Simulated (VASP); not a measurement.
Ba2N, 3 atoms in the cell. The structure is trigonal, space group R-3m (No. 166). The conventional cell has a = 3.905 Å, b = 3.905 Å, c = 22.671 Å, α = 90.00°, β = 90.00°, γ = 120.00°. Within 4.0 Å of Ba (site symmetry 3m) lie 3 N at 2.70 Å and 9 Ba at 3.73 to 3.90 Å. N (site symmetry -3m) has 6 Ba at 2.70 Å within 3.6 Å. 

```yaml
Program: VASP 6.6.1
Task: single point
Functional: PBEsol
Potentials_or_basis: VASP PAW PBE potentials, release 64 (Ba_sv, N)
Cutoff: 600 eV
k_mesh: 7 × 7 × 7
Occupations: methfessel-paxton, width 0.05 eV
Spin: no spin polarisation
Dipole_correction: no
Further_INCAR_settings: ALGO = Normal; EDIFF = 1e-06; NBANDS = 20
```

Potentials or basis: VASP PAW PBE potentials, release 64 (Ba_sv, N).

The run is started by

```sh
$ cat potpaw_PBE.64/Ba_sv/POTCAR potpaw_PBE.64/N/POTCAR > POTCAR
$ mpirun -np 1 vasp_std > vasp.out
```

Hardware: 1 thread of AMD EPYC 7R43 64-Core Processor (Zen 3) (shared host).

Task: How long does it take, and how much memory?

Result: Wall time 6.5 min on 1 thread of AMD EPYC 7R43 64-Core Processor (Zen 3), on a shared host, peak memory 0.54 GiB. Counts: scf iterations 14, k points 44.
